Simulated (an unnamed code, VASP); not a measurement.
ZnSi2N2: VASP beside the unnamed code

```
Zn Si N
1.0
    -1.77016    1.77016    5.47644
     1.77016   -1.77016    5.47644
     1.77016    1.77016   -5.47644
Zn Si N
1 2 2
Direct
  0.00000 0.00000 0.00000
  0.65472 0.65472 0.00000
  0.34528 0.34528 0.00000
  0.85929 0.85929 0.00000
  0.14071 0.14071 0.00000
```

Change from the starting cell: species swapped into the Ba2ZnN2 type (I4/mmm, No. 139).

Alike in both runs: task single point; functional PBE; k mesh 6 × 6 × 6; occupations gaussian, width 0.1 eV; no spin polarisation.

|  | VASP | unnamed code |
| --- | --- | --- |
| version | VASP 6.6.1 | unnamed code |
| potentials or method | VASP PAW PBE potentials, release 64 (Zn, Si, N) | scalar-relativistic, plane waves, PAW |
| plane-wave cutoff (eV) | 520 | 420 |
| valence electrons in the cell | 30 | 30 |

|  | VASP | unnamed code | unnamed code less VASP |
| --- | --- | --- | --- |
| gap on the k mesh at the Fermi level (eV) | none | none | - |
| pressure (GPa) | 18.3 | 17.5 | -0.83 |
| traceless stress, the component that is largest in VASP (GPa) | 48.06 | 46.56 | -1.494 |
| rms of the force components (eV/Å) | 5.211 | 5.085 | -0.1259 |

Atom by atom the forces differ by 0.126 eV/Å (rms over components). A gap of «none» marks a metal or a gap that the smearing closes. The functional is the same, so the differences come from potentials, cutoffs and numerics.

The k mesh is coarse, so the values compare programs but aren't converged.

How long it took:

- unnamed code: 3.4 s of wall time on 1 thread of an Intel Xeon at 2.7 GHz, started by `dft run input.yaml --threads 1 --pin off --max-ram 2560MiB --backend cpu --events-out ev --progress --plain --runs-dir out`.

Each run was timed once on a shared host, so it is rough. A run may also have computed things that aren't shown. The unnamed code was a development build.
